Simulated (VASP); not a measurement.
# SiGe (R-3m) in VASP: notebook

The runs below take SiGe through single point, with PBE, LDA.

Program: VASP 6.6.1. These are calculated values, not measurements. Logs are shortened: lines on timing, memory, paths and dates and some standing lists are left out, and cuts for length are marked.

## Step 1: The cell of the first run

It takes space group R-3m (No. 166, trigonal). Conventional cell: a = 3.925 Å, b = 3.925 Å, c = 19.232 Å, α = 90.00°, β = 90.00°, γ = 120.00°. Si (site symmetry 3m) has 3 Si at 2.39 Å and 1 Ge at 2.40 Å within 3.2 Å. Within 3.2 Å of Ge (site symmetry 3m) lie 1 Si at 2.40 Å and 3 Ge at 2.42 Å.

## Step 2: Single point, PBE

INCAR

```
SYSTEM = SiGe
PREC = Accurate ; ENCUT = 500
EDIFF = 1E-6 ; ISMEAR = 0
SIGMA = 0.01 ; LREAL = .False.
LASPH = .True. ; NELM = 120
ALGO = Normal ; ISIF = 2
LWAVE = .False. ; LCHARG = .False.
GGA = PE ; NBANDS = 26
GGA_COMPAT = .False.
```

KPOINTS

```
Automatic mesh
0
Gamma
  4 4 4
  0 0 0
```

POSCAR

```
SiGe
1.0
    1.9627184945      1.1331760511      6.4105976063
   -1.9627184945      1.1331760511      6.4105976063
    0.0000000000     -2.2663521023      6.4105976063
Si Ge
2 2
Direct
    0.1861189418      0.1861189418      0.1861189418
    0.8138810582      0.8138810582      0.8138810582
    0.6889769731      0.6889769731      0.6889769731
    0.3110230269      0.3110230269      0.3110230269
```

Potentials or basis: VASP PAW PBE potentials, release 64 (Si, Ge_d).

Started as:

```sh
$ cat potpaw_PBE.64/Si/POTCAR potpaw_PBE.64/Ge_d/POTCAR > POTCAR
$ mpirun -np 1 vasp_std > vasp.out
```

OUTCAR:

```text
SYSTEM = SiGe
   PREC = Accurate
   ENCUT = 500
   EDIFF = 1E-6
   ISMEAR = 0
   LREAL = .False.
   LASPH = .True.
   NELM = 120
   ISIF = 2
   GGA = PE

 ion  position               nearest neighbor table
   1  0.186  0.186  0.186-   2 2.39   2 2.39   2 2.39   4 2.40
   2  0.814  0.814  0.814-   1 2.39   1 2.39   1 2.39   3 2.40
   3  0.689  0.689  0.689-   2 2.40   4 2.42   4 2.42   4 2.42
   4  0.311  0.311  0.311-   1 2.40   3 2.42   3 2.42   3 2.42

  LATTYP: Found a trigonal (rhomboedric) cell.
 ALAT       =     6.7994200871
 COS(alpha) =     0.8333511667

  Lattice vectors:

 A1 = (   1.9627184945,   1.1331760511,   6.4105976063)
 A2 = (  -1.9627184945,   1.1331760511,   6.4105976063)
 A3 = (   0.0000000000,  -2.2663521023,   6.4105976063)

Analysis of symmetry for initial positions (statically):
=====================================================================
 Subroutine PRICEL returns:
 Original cell was already a primitive cell.

 Routine SETGRP: Setting up the symmetry group for a
 trigonal (rhombohedral) supercell.

 Subroutine GETGRP returns: Found 12 space group operations
 (whereof 12 operations were pure point group operations)
 out of a pool of 12 trial point group operations.

The static configuration has the point symmetry D_3d.

Analysis of symmetry for dynamics (positions and initial velocities):
=====================================================================
 Subroutine PRICEL returns:
 Original cell was already a primitive cell.

 Routine SETGRP: Setting up the symmetry group for a
 trigonal (rhombohedral) supercell.

 Subroutine GETGRP returns: Found 12 space group operations
 (whereof 12 operations were pure point group operations)
 out of a pool of 12 trial point group operations.

The dynamic configuration has the point symmetry D_3d.

 Subroutine INISYM returns: Found 12 space group operations
 (whereof 12 operations are pure point group operations),
 and found     1 'primitive' translations

----------------------------------------------------------------------------------------

                                     Primitive cell

  volume of cell :      85.5471

  direct lattice vectors                    reciprocal lattice vectors
     1.962718495  1.133176051  6.410597606     0.254748708  0.147079235  0.051997232
    -1.962718495  1.133176051  6.410597606    -0.254748708  0.147079235  0.051997232
     0.000000000 -2.266352102  6.410597606     0.000000000 -0.294158470  0.051997232

  length of vectors
     6.799420087  6.799420087  6.799420087     0.298718793  0.298718793  0.298718793

  position of ions in fractional coordinates (direct lattice)
     0.186118942  0.186118942  0.186118942
     0.813881058  0.813881058  0.813881058
     0.688976973  0.688976973  0.688976973
     0.311023027  0.311023027  0.311023027

  ion indices of the primitive-cell ions
   primitive index   ion index
                 1           1
                 2           2
                 3           3
                 4           4

----------------------------------------------------------------------------------------

 KPOINTS: Automatic mesh

Automatic generation of k-mesh.
 Grid dimensions read from file:
 generate k-points for:    4    4    4

 Generating k-lattice:

  Cartesian coordinates                     Fractional coordinates (reciprocal lattice)
     0.063687177  0.036769809  0.012999308     0.250000000  0.000000000  0.000000000
    -0.063687177  0.036769809  0.012999308     0.000000000  0.250000000  0.000000000
     0.000000000 -0.073539617  0.012999308    -0.000000000 -0.000000000  0.250000000

  Length of vectors
     0.074679698  0.074679698  0.074679698

  Shift w.r.t. Gamma in fractional coordinates (k-lattice)
     0.000000000  0.000000000  0.000000000

 Subroutine IBZKPT returns following result:
 ===========================================

 Found     13 irreducible k-points:

 Following reciprocal coordinates:
            Coordinates               Weight
  0.000000  0.000000  0.000000      1.000000
  0.250000  0.000000  0.000000      6.000000
  0.500000  0.000000  0.000000      3.000000
  0.250000  0.250000  0.000000      6.000000
  0.500000  0.250000  0.000000     12.000000
 -0.250000  0.250000  0.000000      6.000000
  0.500000  0.500000  0.000000      3.000000
  0.250000  0.250000  0.250000      2.000000
  0.500000  0.250000  0.250000      6.000000
 -0.250000  0.250000  0.250000      6.000000
  0.500000  0.500000  0.250000      6.000000
 -0.250000  0.500000  0.250000      6.000000
  0.500000  0.500000  0.500000      1.000000
   k-points           NKPTS =     13   k-points in BZ     NKDIM =     13   number of bands    NBANDS=     26
   number of dos      NEDOS =    301   number of ions     NIONS =      4
   total plane-waves  NPLWV = 125000
   dimension x,y,z NGX =    50 NGY =   50 NGZ =   50
   dimension x,y,z NGXF=   100 NGYF=  100 NGZF=  100
   ions per type =               2   2
   NGX,Y,Z   is equivalent  to a cutoff of  12.23, 12.23, 12.23 a.u.
   NGXF,Y,Z  is equivalent  to a cutoff of  24.45, 24.45, 24.45 a.u.
 SYSTEM =  SiGe
   PREC   = accura    normal or accurate (medium, high low for compatibility)
   ISTART =      0    job   : 0-new  1-cont  2-samecut
   ICHARG =      2    charge: 1-file 2-atom 10-const
   ISPIN  =      1    spin polarized calculation?
   LNONCOLLINEAR =      F non collinear calculations
   LSORBIT =      F    spin-orbit coupling
   LASPH  =      T    aspherical Exc in radial PAW
   ENCUT  =  500.0 eV  36.75 Ry    6.06 a.u.  12.40 12.40 12.40*2*pi/ulx,y,z
   NELM   =    120;   NELMIN=  2; NELMDL= -5     # of ELM steps
   EDIFF  = 0.1E-05   stopping-criterion for ELM
   LREAL  =      F    real-space projection
   EDIFFG = 0.1E-04   stopping-criterion for IOM
   NSW    =      0    number of steps for IOM
   IBRION =     -1    ionic relax: 0-MD 1-quasi-New 2-CG
   NFREE  =      0    steps in history (QN), initial steepest desc. (CG)
   ISIF   =      2    stress and relaxation
   ISYM   =      2    0-nonsym 1-usesym 2-fastsym
   POTIM  = 0.5000    time-step for ionic-motion
   TEBEG  =    0.0;   TEEND  =   0.0 temperature during run
   PSTRESS=    0.0 pullay stress
   NELECT =      36.0000    total number of electrons
   NUPDOWN=      -1.0000    fix difference up-down
   EMIN   =  10.00;   EMAX   =-10.00  energy-range for DOS
   EFERMI =   0.00;   METHOD = LEGACY
   ISMEAR =     0;   SIGMA  =   0.01  broadening in eV -4-tet -1-fermi 0-gaus
   EFERMI_NEDOS =   21; number of points for ismear=-14 and -15
   IALGO  =     38    algorithm
   IMIX   =      4    mixing-type and parameters
     AMIX     =   0.40;   BMIX     =  1.00
     AMIX_MAG =   1.60;   BMIX_MAG =  1.00
  volume/ion in A,a.u.               =      21.39       144.33
  Fermi-wavevector in a.u.,A,eV,Ry     =   1.226800  2.318317 20.477305  1.505039
  Thomas-Fermi vector in A             =   2.361788
   LORBIT       =      0    0 simple, 1 ext, 2 COOP (PROOUT), +10 PAW based schemes
   GGA     = PE    functional components
   LHFCALC =     F    Hartree Fock is set to
   AEXX    =    0.0000 exact exchange contribution
   IVDW    =     0    specifies the selected vdW correction
   LEPSILON=     F    determine dielectric tensor
   LRPA    =     F    only Hartree local field effects (RPA)
 non-spin polarized calculation
 Gauss-broadening in eV      SIGMA  =   0.01
  energy-cutoff  :      500.00
  volume of cell :       85.55
 maximum number of plane-waves:      2184
 NGX is ok and might be reduce to    50
   NGX = 25   NGY = 25   NGZ = 25

 number of electron      35.9999999 magnetization

 Free energy of the ion-electron system (eV)
  ---------------------------------------------------
  ext. energy  EPLUGINS =         0.00000000
  ---------------------------------------------------
  free energy    TOTEN  =       -19.56106675 eV

  energy without entropy =      -19.56106675  energy(sigma->0) =      -19.56106675

 E-fermi :   5.5426     XC(G=0):  -9.6613

 val. band max:        5.4843982854   @ k =   0.0000   0.0000   0.0000
 cond. band min:       5.9919165530   @ k =   0.0000   0.0000   0.0000
 fundamental gap:      0.5075182676
 Fermi energy:         5.5425974423

 k-point     1 :       0.0000    0.0000    0.0000
  band No.  band energies     occupation
      1     -19.1302      2.00000
      2     -19.1302      2.00000
      3     -19.0496      2.00000
      4     -19.0496      2.00000
      5     -18.9812      2.00000
      6     -18.9807      2.00000
[... 18 lines left out ...]
     25       8.9937      0.00000
     26      12.4667      0.00000

 k-point     2 :       0.2500    0.0000    0.0000
  band No.  band energies     occupation
      1     -19.1397      2.00000
      2     -19.1267      2.00000
      3     -19.0429      2.00000
      4     -19.0162      2.00000
      5     -19.0005      2.00000
      6     -18.9517      2.00000
[... 18 lines left out ...]
     25      10.9531      0.00000
     26      11.9990      0.00000

 k-point     3 :       0.5000    0.0000    0.0000
  band No.  band energies     occupation
      1     -19.1434      2.00000
      2     -19.0994      2.00000
      3     -19.0614      2.00000
      4     -19.0322      2.00000
      5     -18.9814      2.00000
      6     -18.9210      2.00000
[... 18 lines left out ...]
     25      11.1942      0.00000
     26      11.6848      0.00000

 k-point     4 :       0.2500    0.2500    0.0000
  band No.  band energies     occupation
      1     -19.1397      2.00000
      2     -19.1267      2.00000
      3     -19.0428      2.00000
      4     -19.0162      2.00000
      5     -19.0006      2.00000
      6     -18.9517      2.00000
[... 18 lines left out ...]
     25      11.1813      0.00000
     26      11.6454      0.00000
[... 177 lines left out ...]
      1     -19.1397      2.00000
      2     -19.1266      2.00000
      3     -19.0428      2.00000
      4     -19.0162      2.00000
      5     -19.0005      2.00000
      6     -18.9517      2.00000
[... 18 lines left out ...]
     25      11.2747      0.00000
     26      11.7951      0.00000

 k-point    12 :      -0.2500    0.5000    0.2500
  band No.  band energies     occupation
      1     -19.1574      2.00000
      2     -19.0955      2.00000
      3     -19.0567      2.00000
      4     -18.9989      2.00000
      5     -18.9759      2.00000
      6     -18.9463      2.00000
[... 18 lines left out ...]
     25      11.6109      0.00000
     26      11.8209      0.00000

 k-point    13 :       0.5000    0.5000    0.5000
  band No.  band energies     occupation
      1     -19.1303      2.00000
      2     -19.1303      2.00000
      3     -19.0496      2.00000
      4     -19.0496      2.00000
      5     -18.9813      2.00000
      6     -18.9805      2.00000
[... 18 lines left out ...]
     25      11.3468      0.00000
     26      11.8155      0.00000

------------------------ aborting loop because EDIFF is reached ----------------------------------------

  FORCE on cell =-STRESS in cart. coord.  units (eV):
  Direction    XX          YY          ZZ          XY          YZ          ZX
  --------------------------------------------------------------------------------------
  -------------------------------------------------------------------------------------
  Total        1.4767614      1.4767614      0.6976928     -0.0000000     -0.0000000      0.0000000
  in kB       27.6576794     27.6576794     13.0668119     -0.0000000     -0.0000000      0.0000000
  external PRESSURE =      22.7940569 kB  Pullay stress =       0.0000000 kB

 VOLUME and BASIS-vectors are now :
 -----------------------------------------------------------------------------
  energy-cutoff  :      500.00
  volume of cell :       85.55
      direct lattice vectors                 reciprocal lattice vectors
     1.962718495  1.133176051  6.410597606     0.254748708  0.147079235  0.051997232
    -1.962718495  1.133176051  6.410597606    -0.254748708  0.147079235  0.051997232
     0.000000000 -2.266352102  6.410597606     0.000000000 -0.294158470  0.051997232

 POSITION                                       TOTAL-FORCE (eV/Angst)
 -----------------------------------------------------------------------------------
      0.00000     -0.00000      3.57940         0.000000      0.000000     -0.077442
      0.00000     -0.00000     15.65239         0.000000     -0.000000      0.077442
      0.00000     -0.00000     13.25026         0.000000     -0.000000      0.072366
      0.00000     -0.00000      5.98153         0.000000      0.000000     -0.072366
 -----------------------------------------------------------------------------------
    total drift:                               -0.000000      0.000000     -0.000000

  FREE ENERGIE OF THE ION-ELECTRON SYSTEM (eV)
  ---------------------------------------------------
  free  energy   TOTEN  =       -19.5610667533 eV

  energy  without entropy=      -19.5610667533  energy(sigma->0) =      -19.56106675
```

Run time: 50 s. Hardware: 1 thread of Intel Xeon Platinum 8259CL at 2.50GHz (Skylake/Cascade Lake), shared host; peak memory 0.34 GiB.

What came out:

* Free energy: -19.5611 eV
* Pressure: 2.3 GPa
* Largest force: 0.077 eV/Å
* Band gap on the k mesh: 0.51 eV, direct

Forces on the atoms (eV/Å):
```
Si   0.000  0.000 -0.077
Si   0.000  0.000  0.077
Ge   0.000  0.000  0.072
Ge   0.000  0.000 -0.072
```

Caveat: the k points lie up to 0.47 Å⁻¹ apart. PBE gaps usually lie below the measured ones, often by a third to a half.

## Step 3: Single point, PBE

INCAR

```
  PREC = Accurate
  ENCUT = 500
  EDIFF = 1E-6
  ISMEAR = 0
  SIGMA = 0.01
  LREAL = F
  LASPH = T
  NELM = 120
  ALGO = Normal
  ISIF = 2
  LWAVE = F
  LCHARG = T
  GGA = PE
  LELF = T
  LVHAR = T
  NBANDS = 26
  GGA_COMPAT = F
```

KPOINTS

```
Automatic mesh
0
Gamma
  4 4 4
```

POSCAR is that of step 2.

Potentials or basis: VASP PAW PBE potentials, release 64 (Si, Ge_d).

Started as:

```sh
$ cat potpaw_PBE.64/Si/POTCAR potpaw_PBE.64/Ge_d/POTCAR > POTCAR
$ mpirun -np 1 vasp_std > vasp.out
```

OUTCAR:

```text
PREC = Accurate
   ENCUT = 500
   EDIFF = 1E-6
   ISMEAR = 0
   LREAL = F
   LASPH = T
   NELM = 120
   ISIF = 2
   GGA = PE

 ion  position               nearest neighbor table
   1  0.186  0.186  0.186-   2 2.39   2 2.39   2 2.39   4 2.40
   2  0.814  0.814  0.814-   1 2.39   1 2.39   1 2.39   3 2.40
   3  0.689  0.689  0.689-   2 2.40   4 2.42   4 2.42   4 2.42
   4  0.311  0.311  0.311-   1 2.40   3 2.42   3 2.42   3 2.42

  LATTYP: Found a trigonal (rhomboedric) cell.
 ALAT       =     6.7994200871
 COS(alpha) =     0.8333511667

  Lattice vectors:

 A1 = (   1.9627184945,   1.1331760511,   6.4105976063)
 A2 = (  -1.9627184945,   1.1331760511,   6.4105976063)
 A3 = (   0.0000000000,  -2.2663521023,   6.4105976063)

Analysis of symmetry for initial positions (statically):
=====================================================================
 Subroutine PRICEL returns:
 Original cell was already a primitive cell.
[... 158 lines left out ...]
  ---------------------------------------------------
  free energy    TOTEN  =       -19.56106675 eV

  energy without entropy =      -19.56106675  energy(sigma->0) =      -19.56106675

 E-fermi :   5.5426     XC(G=0):  -9.6613

 val. band max:        5.4843982854   @ k =   0.0000   0.0000   0.0000
 cond. band min:       5.9919165530   @ k =   0.0000   0.0000   0.0000
 fundamental gap:      0.5075182676
 Fermi energy:         5.5425974423

 k-point     1 :       0.0000    0.0000    0.0000
  band No.  band energies     occupation
      1     -19.1302      2.00000
      2     -19.1302      2.00000
      3     -19.0496      2.00000
      4     -19.0496      2.00000
      5     -18.9812      2.00000
      6     -18.9807      2.00000
[... 366 lines left out ...]
     25      11.3468      0.00000
     26      11.8155      0.00000

------------------------ aborting loop because EDIFF is reached ----------------------------------------

  FORCE on cell =-STRESS in cart. coord.  units (eV):
  Direction    XX          YY          ZZ          XY          YZ          ZX
  --------------------------------------------------------------------------------------
  -------------------------------------------------------------------------------------
  Total        1.4767614      1.4767614      0.6976928     -0.0000000     -0.0000000      0.0000000
  in kB       27.6576794     27.6576794     13.0668119     -0.0000000     -0.0000000      0.0000000
  external PRESSURE =      22.7940569 kB  Pullay stress =       0.0000000 kB

 VOLUME and BASIS-vectors are now :
 -----------------------------------------------------------------------------
  energy-cutoff  :      500.00
  volume of cell :       85.55
      direct lattice vectors                 reciprocal lattice vectors
     1.962718495  1.133176051  6.410597606     0.254748708  0.147079235  0.051997232
    -1.962718495  1.133176051  6.410597606    -0.254748708  0.147079235  0.051997232
     0.000000000 -2.266352102  6.410597606     0.000000000 -0.294158470  0.051997232

 POSITION                                       TOTAL-FORCE (eV/Angst)
 -----------------------------------------------------------------------------------
      0.00000     -0.00000      3.57940         0.000000      0.000000     -0.077442
      0.00000     -0.00000     15.65239         0.000000     -0.000000      0.077442
      0.00000     -0.00000     13.25026         0.000000     -0.000000      0.072366
      0.00000     -0.00000      5.98153         0.000000      0.000000     -0.072366
 -----------------------------------------------------------------------------------
    total drift:                               -0.000000      0.000000     -0.000000

  FREE ENERGIE OF THE ION-ELECTRON SYSTEM (eV)
  ---------------------------------------------------
  free  energy   TOTEN  =       -19.5610667533 eV

  energy  without entropy=      -19.5610667533  energy(sigma->0) =      -19.56106675
```

OSZICAR:

```text
N       E                     dE             d eps       ncg     rms          rms(c)
DAV:   1     0.261063264037E+03    0.26106E+03   -0.17379E+04   788   0.283E+03
DAV:   2     0.214789816281E+02   -0.23958E+03   -0.23103E+03   684   0.621E+02
DAV:   3    -0.181695930785E+02   -0.39649E+02   -0.39201E+02   808   0.151E+02
DAV:   4    -0.197969305530E+02   -0.16273E+01   -0.16236E+01   832   0.343E+01
DAV:   5    -0.198298670488E+02   -0.32936E-01   -0.32924E-01   844   0.535E+00    0.578E+00
DAV:   6    -0.196459090150E+02    0.18396E+00   -0.82428E-02   788   0.175E+00    0.347E+00
DAV:   7    -0.195568117098E+02    0.89097E-01   -0.17006E-01   736   0.245E+00    0.220E-01
DAV:   8    -0.195603896729E+02   -0.35780E-02   -0.16482E-02   824   0.123E+00    0.101E-01
DAV:   9    -0.195608905341E+02   -0.50086E-03   -0.12326E-03   760   0.257E-01    0.760E-02
DAV:  10    -0.195609972906E+02   -0.10676E-03   -0.11177E-04   912   0.664E-02    0.419E-02
DAV:  11    -0.195610659223E+02   -0.68632E-04   -0.10179E-04   614   0.402E-02    0.636E-03
DAV:  12    -0.195610667533E+02   -0.83099E-06   -0.52954E-06   638   0.146E-02
   1 F= -.19561067E+02 E0= -.19561067E+02  d E =-.343641E-18
```

stdout:

```text
POSCAR found type information on POSCAR SiGe
 POSCAR found :  2 types and       4 ions
 scaLAPACK will be used
 LDA part: xc-table for (Slater+PW92), standard interpolation
 POSCAR, INCAR and KPOINTS ok, starting setup
 FFT: planning ... GRIDC
 FFT: planning ... GRID_SOFT
 FFT: planning ... GRID
 WAVECAR not read
 entering main loop
```

Wall time 53 s (1 thread of Intel Xeon Platinum 8259CL at 2.50GHz (Skylake/Cascade Lake), shared host); peak memory 0.34 GiB.

What came out:

```yaml
Free_energy: -19.5611 eV
Pressure: 2.3 GPa
Largest_force: 0.077 eV/Å
Band_gap_on_the_k_mesh: 0.51 eV, direct
```

Forces in eV/Å, atoms in the order of the input:
```
Si   0.000  0.000 -0.077
Si   0.000  0.000  0.077
Ge   0.000  0.000  0.072
Ge   0.000  0.000 -0.072
```

Caveat: the k points lie up to 0.47 Å⁻¹ apart. A k mesh can miss the band edges.

[end of part 1 of 2]
